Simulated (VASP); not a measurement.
# Bi2Se3 (R-3m) in VASP: a series of runs

Runs on Bi2Se3. Level: PBE. Tasks: single point.

Program: VASP 6.6.1. These are calculated values, not measurements. Logs are shortened: lines on timing, memory, paths and dates and some standing lists are left out, and cuts for length are marked.

### Step 1. The cell of the first run

It takes space group R-3m (No. 166, trigonal). Conventional cell: a = 4.160 Å, b = 4.160 Å, c = 30.376 Å, α = 90.00°, β = 90.00°, γ = 120.00°. Bi (site symmetry 3m) has 6 Se at 2.89 to 3.08 Å within 3.8 Å. Within 3.9 Å of Se (site symmetry 3m) lie 3 Bi at 2.89 Å and 3 Se at 3.88 Å. Within 4.3 Å of Se (site symmetry -3m) lie 6 Bi at 3.08 Å and 12 Se at 4.16 to 4.28 Å.

### Step 2. Single point, PBE

INCAR reads:

```
ALGO = Normal
EDIFF = 1E-6
ENCUT = 500
GGA = PE
GGA_COMPAT = F
ISIF = 2
ISMEAR = 0
LASPH = T
LCHARG = F
LREAL = F
LWAVE = F
NBANDS = 32
NELM = 120
PREC = Accurate
SIGMA = 0.1
```

KPOINTS reads:

```
k-points
0
Gamma
  6 6 6
```

POSCAR reads:

```
Bi2Se3
1.0
    2.0802067400      1.2010079200     10.1252255300
   -2.0802067400      1.2010079200     10.1252255300
    0.0000000000     -2.4020158400     10.1252255300
Bi Se
2 3
Direct
    0.6031702300      0.6031702300      0.6031702300
    0.3968297700      0.3968297700      0.3968297700
    0.7831922600      0.7831922600      0.7831922600
    1.0000000000      0.0000000000      0.0000000000
    0.2168077400      0.2168077400      0.2168077400
```

Potentials or basis: VASP PAW PBE potentials, release 64 (Bi_d, Se).

Run with:

```sh
$ cat potpaw_PBE.64/Bi_d/POTCAR potpaw_PBE.64/Se/POTCAR > POTCAR
$ mpirun -np 1 vasp_std > vasp.out
```

OUTCAR:

```text
EDIFF = 1E-6
   ENCUT = 500
   GGA = PE
   ISIF = 2
   ISMEAR = 0
   LASPH = T
   LREAL = F
   NELM = 120
   PREC = Accurate

 ion  position               nearest neighbor table
   1  0.603  0.603  0.603-   5 2.89   5 2.89   5 2.89   4 3.08   4 3.08   4 3.08
   2  0.397  0.397  0.397-   3 2.89   3 2.89   3 2.89   4 3.08   4 3.08   4 3.08
   3  0.783  0.783  0.783-   2 2.89   2 2.89   2 2.89
   4  0.000  0.000  0.000-   1 3.08   2 3.08   1 3.08   1 3.08   2 3.08   2 3.08
   5  0.217  0.217  0.217-   1 2.89   1 2.89   1 2.89

  LATTYP: Found a trigonal (rhomboedric) cell.
 ALAT       =    10.4062419796
 COS(alpha) =     0.9200800594

  Lattice vectors:

 A1 = (   2.0802067400,   1.2010079200,  10.1252255300)
 A2 = (  -2.0802067400,   1.2010079200,  10.1252255300)
 A3 = (   0.0000000000,  -2.4020158400,  10.1252255300)

Analysis of symmetry for initial positions (statically):
=====================================================================
 Subroutine PRICEL returns:
 Original cell was already a primitive cell.

 Routine SETGRP: Setting up the symmetry group for a
 trigonal (rhombohedral) supercell.

 Subroutine GETGRP returns: Found 12 space group operations
 (whereof 12 operations were pure point group operations)
 out of a pool of 12 trial point group operations.

The static configuration has the point symmetry D_3d.

Analysis of symmetry for dynamics (positions and initial velocities):
=====================================================================
 Subroutine PRICEL returns:
 Original cell was already a primitive cell.

 Routine SETGRP: Setting up the symmetry group for a
 trigonal (rhombohedral) supercell.

 Subroutine GETGRP returns: Found 12 space group operations
 (whereof 12 operations were pure point group operations)
 out of a pool of 12 trial point group operations.

The dynamic configuration has the point symmetry D_3d.

 Subroutine INISYM returns: Found 12 space group operations
 (whereof 12 operations are pure point group operations),
 and found     1 'primitive' translations

----------------------------------------------------------------------------------------

                                     Primitive cell

  volume of cell :     151.7778

  direct lattice vectors                    reciprocal lattice vectors
     2.080206740  1.201007920 10.125225530     0.240360725  0.138772329  0.032921077
    -2.080206740  1.201007920 10.125225530    -0.240360725  0.138772329  0.032921077
     0.000000000 -2.402015840 10.125225530     0.000000000 -0.277544659  0.032921077

  length of vectors
    10.406241980 10.406241980 10.406241979     0.279490313  0.279490313  0.279490313

  position of ions in fractional coordinates (direct lattice)
     0.603170230  0.603170230  0.603170230
     0.396829770  0.396829770  0.396829770
     0.783192260  0.783192260  0.783192260
     0.000000000  0.000000000  0.000000000
     0.216807740  0.216807740  0.216807740

  ion indices of the primitive-cell ions
   primitive index   ion index
                 1           1
                 2           2
                 3           3
                 4           4
                 5           5

----------------------------------------------------------------------------------------

 KPOINTS: k-points

Automatic generation of k-mesh.
 Grid dimensions read from file:
 generate k-points for:    6    6    6

 Generating k-lattice:

  Cartesian coordinates                     Fractional coordinates (reciprocal lattice)
     0.040060121  0.023128722  0.005486846     0.166666667 -0.000000000 -0.000000000
    -0.040060121  0.023128722  0.005486846    -0.000000000  0.166666667 -0.000000000
     0.000000000 -0.046257443  0.005486846    -0.000000000 -0.000000000  0.166666667

  Length of vectors
     0.046581719  0.046581719  0.046581719

  Shift w.r.t. Gamma in fractional coordinates (k-lattice)
     0.000000000  0.000000000  0.000000000

 Subroutine IBZKPT returns following result:
 ===========================================

 Found     32 irreducible k-points:

 Following reciprocal coordinates:
            Coordinates               Weight
  0.000000  0.000000  0.000000      1.000000
  0.166667  0.000000  0.000000      6.000000
  0.333333  0.000000  0.000000      6.000000
  0.500000  0.000000  0.000000      3.000000
  0.166667  0.166667  0.000000      6.000000
  0.333333  0.166667  0.000000     12.000000
[... 16 lines left out ...]
  0.500000  0.500000  0.166667      6.000000
 -0.333333  0.500000  0.166667     12.000000
 [... further k-points ...]
   k-points           NKPTS =     32   k-points in BZ     NKDIM =     32   number of bands    NBANDS=     32
   number of dos      NEDOS =    301   number of ions     NIONS =      5
   total plane-waves  NPLWV = 512000
   dimension x,y,z NGX =    80 NGY =   80 NGZ =   80
   dimension x,y,z NGXF=   160 NGYF=  160 NGZF=  160
   ions per type =               2   3
   NGX,Y,Z   is equivalent  to a cutoff of  12.78, 12.78, 12.78 a.u.
   NGXF,Y,Z  is equivalent  to a cutoff of  25.56, 25.56, 25.56 a.u.
 SYSTEM =  unknown system
   PREC   = accura    normal or accurate (medium, high low for compatibility)
   ISTART =      0    job   : 0-new  1-cont  2-samecut
   ICHARG =      2    charge: 1-file 2-atom 10-const
   ISPIN  =      1    spin polarized calculation?
   LNONCOLLINEAR =      F non collinear calculations
   LSORBIT =      F    spin-orbit coupling
   LASPH  =      T    aspherical Exc in radial PAW
   ENCUT  =  500.0 eV  36.75 Ry    6.06 a.u.  18.97 18.97 18.97*2*pi/ulx,y,z
   NELM   =    120;   NELMIN=  2; NELMDL= -5     # of ELM steps
   EDIFF  = 0.1E-05   stopping-criterion for ELM
   LREAL  =      F    real-space projection
   EDIFFG = 0.1E-04   stopping-criterion for IOM
   NSW    =      0    number of steps for IOM
   IBRION =     -1    ionic relax: 0-MD 1-quasi-New 2-CG
   NFREE  =      0    steps in history (QN), initial steepest desc. (CG)
   ISIF   =      2    stress and relaxation
   ISYM   =      2    0-nonsym 1-usesym 2-fastsym
   POTIM  = 0.5000    time-step for ionic-motion
   TEBEG  =    0.0;   TEEND  =   0.0 temperature during run
   PSTRESS=    0.0 pullay stress
   NELECT =      48.0000    total number of electrons
   NUPDOWN=      -1.0000    fix difference up-down
   EMIN   =  10.00;   EMAX   =-10.00  energy-range for DOS
   EFERMI =   0.00;   METHOD = LEGACY
   ISMEAR =     0;   SIGMA  =   0.10  broadening in eV -4-tet -1-fermi 0-gaus
   EFERMI_NEDOS =   21; number of points for ismear=-14 and -15
   IALGO  =     38    algorithm
   IMIX   =      4    mixing-type and parameters
     AMIX     =   0.40;   BMIX     =  1.00
     AMIX_MAG =   1.60;   BMIX_MAG =  1.00
  volume/ion in A,a.u.               =      30.36       204.85
  Fermi-wavevector in a.u.,A,eV,Ry     =   1.115370  2.107745 16.926345  1.244051
  Thomas-Fermi vector in A             =   2.251974
   LORBIT       =      0    0 simple, 1 ext, 2 COOP (PROOUT), +10 PAW based schemes
   GGA     = PE    functional components
   LHFCALC =     F    Hartree Fock is set to
   AEXX    =    0.0000 exact exchange contribution
   IVDW    =     0    specifies the selected vdW correction
   LEPSILON=     F    determine dielectric tensor
   LRPA    =     F    only Hartree local field effects (RPA)
 non-spin polarized calculation
 Gauss-broadening in eV      SIGMA  =   0.10
  energy-cutoff  :      500.00
  volume of cell :      151.78
 maximum number of plane-waves:      3874
 NGX is ok and might be reduce to    80

 number of electron      47.9999995 magnetization

 Free energy of the ion-electron system (eV)
  ---------------------------------------------------
  ext. energy  EPLUGINS =         0.00000000
  ---------------------------------------------------
  free energy    TOTEN  =       -20.21914505 eV

  energy without entropy =      -20.21914434  energy(sigma->0) =      -20.21914469

 E-fermi :   4.2712     XC(G=0):  -9.1349

 val. band max:        4.0139862641   @ k =   0.0000   0.0000   0.0000
 cond. band min:       4.5284883364   @ k =   0.0000   0.0000   0.0000
 fundamental gap:      0.5145020723
 Fermi energy:         4.2711964731

 k-point     1 :       0.0000    0.0000    0.0000
  band No.  band energies     occupation
      1     -18.8737      2.00000
      2     -18.8737      2.00000
      3     -18.8724      2.00000
      4     -18.8724      2.00000
      5     -18.8652      2.00000
      6     -18.8629      2.00000
[... 24 lines left out ...]
     31      10.1293      0.00000
     32      10.9235      0.00000

 k-point     2 :       0.1667    0.0000    0.0000
  band No.  band energies     occupation
      1     -18.8765      2.00000
      2     -18.8745      2.00000
      3     -18.8676      2.00000
      4     -18.8662      2.00000
      5     -18.8618      2.00000
      6     -18.8596      2.00000
[... 24 lines left out ...]
     31       9.5230      0.00000
     32      10.4274      0.00000

 k-point     3 :       0.3333    0.0000    0.0000
  band No.  band energies     occupation
      1     -18.8843      2.00000
      2     -18.8807      2.00000
      3     -18.8661      2.00000
      4     -18.8615      2.00000
      5     -18.8590      2.00000
      6     -18.8561      2.00000
[... 24 lines left out ...]
     31       8.5953      0.00000
     32      10.7902      0.00000

 k-point     4 :       0.5000    0.0000    0.0000
  band No.  band energies     occupation
      1     -18.8889      2.00000
      2     -18.8844      2.00000
      3     -18.8690      2.00000
      4     -18.8641      2.00000
      5     -18.8595      2.00000
      6     -18.8547      2.00000
[... 24 lines left out ...]
     31       8.4135      0.00000
     32      10.4579      0.00000

 k-point     5 :       0.1667    0.1667    0.0000
  band No.  band energies     occupation
      1     -18.8765      2.00000
      2     -18.8745      2.00000
      3     -18.8676      2.00000
      4     -18.8662      2.00000
      5     -18.8618      2.00000
      6     -18.8596      2.00000
[... 584 lines left out ...]
     31       9.1836      0.00000
     32      10.4008      0.00000

 k-point    22 :      -0.1667    0.3333    0.1667
  band No.  band energies     occupation
      1     -18.8822      2.00000
      2     -18.8786      2.00000
      3     -18.8655      2.00000
      4     -18.8632      2.00000
      5     -18.8615      2.00000
      6     -18.8579      2.00000
[... 24 lines left out ...]
     31       8.9835      0.00000
     32      11.1269      0.00000

 k-point    23 :       0.5000    0.5000    0.1667
  band No.  band energies     occupation
      1     -18.8843      2.00000
      2     -18.8807      2.00000
      3     -18.8661      2.00000
      4     -18.8616      2.00000
      5     -18.8590      2.00000
      6     -18.8561      2.00000
[... 24 lines left out ...]
     31       8.6389      0.00000
     32      10.5292      0.00000

 k-point    24 :      -0.3333    0.5000    0.1667
  band No.  band energies     occupation
      1     -18.8822      2.00000
      2     -18.8786      2.00000
      3     -18.8655      2.00000
      4     -18.8632      2.00000
      5     -18.8615      2.00000
      6     -18.8579      2.00000
[... 24 lines left out ...]
     31       9.0360      0.00000
     32      10.7296      0.00000

 [... further k-points ...]
[... 5 lines left out ...]
  --------------------------------------------------------------------------------------
  -------------------------------------------------------------------------------------
  Total        0.4789625      0.4789625      0.0394646      0.0000000     -0.0000000      0.0000000
  in kB        5.0559618      5.0559618      0.4165912      0.0000000     -0.0000000      0.0000000
  external PRESSURE =       3.5095049 kB  Pullay stress =       0.0000000 kB

 VOLUME and BASIS-vectors are now :
 -----------------------------------------------------------------------------
  energy-cutoff  :      500.00
  volume of cell :      151.78
      direct lattice vectors                 reciprocal lattice vectors
     2.080206740  1.201007920 10.125225530     0.240360725  0.138772329  0.032921077
    -2.080206740  1.201007920 10.125225530    -0.240360725  0.138772329  0.032921077
     0.000000000 -2.402015840 10.125225530     0.000000000 -0.277544659  0.032921077

 POSITION                                       TOTAL-FORCE (eV/Angst)
 -----------------------------------------------------------------------------------
      0.00000      0.00000     18.32170         0.000000     -0.000000     -0.284555
      0.00000      0.00000     12.05397         0.000000      0.000000      0.284555
      0.00000      0.00000     23.78999         0.000000     -0.000000     -0.183493
      0.00000      0.00000      0.00000         0.000000     -0.000000     -0.000000
      0.00000      0.00000      6.58568         0.000000      0.000000      0.183493
 -----------------------------------------------------------------------------------
    total drift:                               -0.000000     -0.000000      0.000000

  FREE ENERGIE OF THE ION-ELECTRON SYSTEM (eV)
  ---------------------------------------------------
  free  energy   TOTEN  =       -20.2191450459 eV

  energy  without entropy=      -20.2191443439  energy(sigma->0) =      -20.21914469
```

It took 22 min on 1 thread of Oxide Virtual Turin-like, shared host; peak memory 0.9 GiB.

Results:

```yaml
Free_energy: -20.2191 eV
Pressure: 0.4 GPa
Largest_force: 0.285 eV/Å
Band_gap_on_the_k_mesh: 0.51 eV
```

Forces on the atoms (eV/Å):
```
Bi   0.000  0.000 -0.285
Bi   0.000  0.000  0.285
Se   0.000  0.000 -0.183
Se   0.000  0.000  0.000
Se   0.000  0.000  0.183
```

Caveat: spin-orbit coupling is left out, which moves the levels of the heavy elements.

### Step 3. Single point, PBE

This run uses another cell than the first one, of 31.96 Å³/atom.

INCAR reads:

```
PREC = Accurate
ENCUT = 500
EDIFF = 1E-6
ISMEAR = 0
SIGMA = 0.02
LREAL = False
LASPH = True
NELM = 120
ALGO = Normal
ISIF = 2
LWAVE = False
LCHARG = False
GGA = PE
NBANDS = 32
GGA_COMPAT = False
```

KPOINTS reads:

```
Automatic mesh
0
Gamma
  9 9 9
```

POSCAR reads:

```
Bi2Se3
1.0
    2.0945611303      1.2092954324     10.5163082012
   -2.0945611303      1.2092954324     10.5163082012
    0.0000000000     -2.4185908648     10.5163082012
Bi Se
2 3
Direct
    0.6048103589      0.6048103589      0.6048103589
    0.3951896411      0.3951896411      0.3951896411
    0.7780328557      0.7780328557      0.7780328557
    1.0000000000      0.0000000000      0.0000000000
    0.2219671443      0.2219671443      0.2219671443
```

Potentials or basis: VASP PAW PBE potentials, release 64 (Bi_d, Se).

Run with:

```sh
$ cat potpaw_PBE.64/Bi_d/POTCAR potpaw_PBE.64/Se/POTCAR > POTCAR
$ mpirun -np 1 vasp_std > vasp.out
```

It took 51 min on 1 thread of Oxide Virtual Turin-like, shared host; peak memory 1.1 GiB.

It converged, with:

* Free energy: -20.2386 eV
* Pressure: 0.0 GPa
* Largest force: 0.013 eV/Å
* Band gap on the k mesh: 0.72 eV (least direct gap 0.75 eV)

Forces on the atoms (eV/Å):
```
Bi   0.000  0.000  0.010
Bi   0.000  0.000 -0.010
Se   0.000  0.000  0.013
Se   0.000  0.000  0.000
Se   0.000  0.000 -0.013
```

Levels at points of the mesh, in eV from the valence-band top:
```tsv
k point	band 21	band 22	band 23	band 24	band 25	band 26	band 27	band 28
(0.00, 0.00, 0.00)	-1.15	-0.70	-0.70	-0.03	0.72	2.01	2.01	2.52
```

Caveat: spin-orbit coupling is left out, which moves the levels of the heavy elements.
